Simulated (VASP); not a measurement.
# MnS (rocksalt type) (Fm-3m) in VASP: single point with PBE

Aim: the single point of MnS (rocksalt type) with PBE.

All numbers are computed with VASP 6.6.1; they aren't measurements. Logs are shortened: lines on timing, memory, paths and dates and some standing lists are left out, and cuts for length are marked.

**1. The cell of the first run**

The structure is cubic, space group Fm-3m (No. 225). The conventional cell has a = 5.102 Å, b = 5.102 Å, c = 5.102 Å, α = 90.00°, β = 90.00°, γ = 90.00°. Within 3.4 Å of Mn (site symmetry m-3m) lie 6 S at 2.55 Å. S (site symmetry m-3m) has 6 Mn at 2.55 Å within 3.4 Å.

**2. Single point, PBE, collinear spin, ferromagnetic start**

Input file INCAR:

```
SYSTEM = MnS
PREC     = Accurate       ! precision mode
ENCUT    = 500            ! plane-wave cutoff, eV
EDIFF    = 1E-6           ! SCF threshold, eV
ISMEAR   = -1             ! smearing method
SIGMA    = 0.08           ! smearing width, eV
LREAL    = .False.        ! projectors in reciprocal space
LASPH    = .True.         ! aspherical terms in the spheres
NELM     = 200            ! most SCF steps
ALGO     = Normal         ! electronic algorithm
ISIF     = 2              ! what is computed and relaxed
LWAVE    = .False.        ! write WAVECAR
LCHARG   = .False.        ! write CHGCAR
ISPIN    = 2              ! spin polarisation
MAGMOM   = 4 0            ! initial moments
LORBIT   = 11             ! projections on sites
LMAXMIX  = 4              ! l up to which the mixer works
GGA      = PE             ! functional
NBANDS   = 20             ! bands
GGA_COMPAT= .False.
```

Input file KPOINTS:

```
regular mesh
0
Gamma
  16 16 16
  0 0 0
```

Input file POSCAR:

```
MnS
1.0
    0.0000000000      2.5509615025      2.5509615025
    2.5509615025      0.0000000000      2.5509615025
    2.5509615025      2.5509615025      0.0000000000
Mn S
1 1
Direct
    0.0000000000      0.0000000000      0.0000000000
    0.5000000000      0.5000000000      0.5000000000
```

Potentials or basis: VASP PAW PBE potentials, release 64 (Mn_pv, S).

Started as:

```
cat potpaw_PBE.64/Mn_pv/POTCAR potpaw_PBE.64/S/POTCAR > POTCAR
mpirun -np 1 vasp_std > vasp.out
```

OUTCAR:

```text
SYSTEM = MnS
   PREC = Accurate
   ENCUT = 500
   EDIFF = 1E-6
   ISMEAR = -1
   LREAL = .False.
   LASPH = .True.
   NELM = 200
   ISIF = 2
   ISPIN = 2
   LORBIT = 11
   GGA = PE

 ion  position               nearest neighbor table
   1  0.000  0.000  0.000-   2 2.55   2 2.55   2 2.55   2 2.55   2 2.55   2 2.55
   2  0.500  0.500  0.500-   1 2.55   1 2.55   1 2.55   1 2.55   1 2.55   1 2.55

  LATTYP: Found a face centered cubic cell.
 ALAT       =     5.1019230050

  Lattice vectors:

 A1 = (   0.0000000000,   2.5509615025,   2.5509615025)
 A2 = (   2.5509615025,   0.0000000000,   2.5509615025)
 A3 = (   2.5509615025,   2.5509615025,   0.0000000000)

Analysis of symmetry for initial positions (statically):
=====================================================================
 Subroutine PRICEL returns:
 Original cell was already a primitive cell.

 Routine SETGRP: Setting up the symmetry group for a
 face centered cubic supercell.

 Subroutine GETGRP returns: Found 48 space group operations
 (whereof 48 operations were pure point group operations)
 out of a pool of 48 trial point group operations.

The static configuration has the point symmetry O_h .

Analysis of symmetry for dynamics (positions and initial velocities):
=====================================================================
 Subroutine PRICEL returns:
 Original cell was already a primitive cell.

 Routine SETGRP: Setting up the symmetry group for a
 face centered cubic supercell.

 Subroutine GETGRP returns: Found 48 space group operations
 (whereof 48 operations were pure point group operations)
 out of a pool of 48 trial point group operations.

The dynamic configuration has the point symmetry O_h .

Analysis of structural, dynamic, and magnetic symmetry:
=====================================================================
 Subroutine PRICEL returns:
 Original cell was already a primitive cell.

 Routine SETGRP: Setting up the symmetry group for a
 face centered cubic supercell.

 Subroutine GETGRP returns: Found 48 space group operations
 (whereof 48 operations were pure point group operations)
 out of a pool of 48 trial point group operations.

The overall configuration has the point symmetry O_h .

 Subroutine INISYM returns: Found 48 space group operations
 (whereof 48 operations are pure point group operations),
 and found     1 'primitive' translations

[... 115 lines left out ...]
  volume/ion in A,a.u.               =      16.60       112.02
  Fermi-wavevector in a.u.,A,eV,Ry     =   1.359186  2.568489 25.135209  1.847386
  Thomas-Fermi vector in A             =   2.485955
   LORBIT       =     11    0 simple, 1 ext, 2 COOP (PROOUT), +10 PAW based schemes
   GGA     = PE    functional components
   LHFCALC =     F    Hartree Fock is set to
   AEXX    =    0.0000 exact exchange contribution
   IVDW    =     0    specifies the selected vdW correction
   LEPSILON=     F    determine dielectric tensor
   LRPA    =     F    only Hartree local field effects (RPA)
 spin polarized calculation
  energy-cutoff  :      500.00
  volume of cell :       33.20
 maximum number of plane-waves:       877
   NGX = 13   NGY = 13   NGZ = 13

 number of electron      19.0000009 magnetization       4.5117221

 Free energy of the ion-electron system (eV)
  ---------------------------------------------------
  ext. energy  EPLUGINS =         0.00000000
  ---------------------------------------------------
  free energy    TOTEN  =       -14.09601416 eV

  energy without entropy =      -14.07495586  energy(sigma->0) =      -14.08548501

 E-fermi :   7.3758     XC(G=0): -10.9593

 val. band max:        7.3738587924   @ k =   0.2500   0.1250   0.0000
 cond. band min:       7.3774513565   @ k =  -0.1875   0.1250   0.0000
 fundamental gap:      0.0035925642
 Fermi energy:         7.3758050347

 spin component 1

 k-point     1 :       0.0000    0.0000    0.0000
  band No.  band energies     occupation
      1     -43.2448      1.00000
      2     -43.2448      1.00000
      3     -43.2448      1.00000
      4      -7.6767      1.00000
      5       3.9684      1.00000
      6       3.9684      1.00000
[... 541 lines left out ...]
     19      19.0293      0.00000
     20      20.7836      0.00000

 [... further k-points ...]

 spin component 2

 k-point     1 :       0.0000    0.0000    0.0000
  band No.  band energies     occupation
      1     -38.8804      1.00000
      2     -38.8803      1.00000
      3     -38.8803      1.00000
      4      -7.3963      1.00000
      5       5.5887      1.00000
      6       5.5887      1.00000
[... 541 lines left out ...]
     19      19.7690      0.00000
     20      22.3592      0.00000

 [... further k-points ...]

------------------------ aborting loop because EDIFF is reached ----------------------------------------

  FORCE on cell =-STRESS in cart. coord.  units (eV):
  Direction    XX          YY          ZZ          XY          YZ          ZX
  --------------------------------------------------------------------------------------
  -------------------------------------------------------------------------------------
  Total       -0.0094255     -0.0094255     -0.0094255     -0.0000000     -0.0000000      0.0000000
  in kB       -0.4548556     -0.4548556     -0.4548556     -0.0000000     -0.0000000      0.0000000
  external PRESSURE =      -0.4548556 kB  Pullay stress =       0.0000000 kB

 VOLUME and BASIS-vectors are now :
 -----------------------------------------------------------------------------
  energy-cutoff  :      500.00
  volume of cell :       33.20
      direct lattice vectors                 reciprocal lattice vectors
     0.000000000  2.550961502  2.550961502    -0.196004526  0.196004526  0.196004526
     2.550961502  0.000000000  2.550961502     0.196004526 -0.196004526  0.196004526
     2.550961502  2.550961502  0.000000000     0.196004526  0.196004526 -0.196004526

 POSITION                                       TOTAL-FORCE (eV/Angst)
 -----------------------------------------------------------------------------------
      0.00000      0.00000      0.00000        -0.000000     -0.000000     -0.000000
      2.55096      2.55096      2.55096         0.000000      0.000000      0.000000
 -----------------------------------------------------------------------------------
    total drift:                               -0.000000      0.000000      0.000000

  FREE ENERGIE OF THE ION-ELECTRON SYSTEM (eV)
  ---------------------------------------------------
  free  energy   TOTEN  =       -14.0960141561 eV

  energy  without entropy=      -14.0749558644  energy(sigma->0) =      -14.08548501

 total charge

# of ion       s       p       d       tot
------------------------------------------
    1        0.226   6.181   4.962  11.369
    2        1.328   2.410   0.000   3.738
--------------------------------------------------
tot          1.554   8.591   4.962  15.107

 magnetization (x)

# of ion       s       p       d       tot
------------------------------------------
    1        0.052   0.041   4.018   4.111
    2        0.027   0.061   0.000   0.088
--------------------------------------------------
tot          0.079   0.102   4.018   4.199
```

stdout:

```text
POSCAR found type information on POSCAR MnS
 POSCAR found :  2 types and       2 ions
 scaLAPACK will be used
 LDA part: xc-table for (Slater+PW92), standard interpolation
 POSCAR, INCAR and KPOINTS ok, starting setup
 FFT: planning ... GRIDC
 FFT: planning ... GRID_SOFT
 FFT: planning ... GRID
 WAVECAR not read
 entering main loop
```

It took 3.5 min on 1 thread of Intel Xeon (Emerald Rapids), shared host; peak memory 0.27 GiB.

What came out:

```
Free energy                                           : -14.0960 eV
Pressure                                              : 0.0 GPa
Net moment                                            : 4.51 μB per cell
Site moments                                          : Mn +4.11; S +0.09 μB
Valence electrons inside the program's atomic spheres : Mn 11.37; S 3.74
```

Caveat: a cell with one magnetic atom can't hold antiferromagnetic order, which such compounds often take; semilocal functionals often make such compounds metallic where correlation or magnetic order opens a gap, which also shifts bond lengths. With open d or f shells a metallic result of PBE can be an artefact of self-interaction; +U or a hybrid may open a gap.
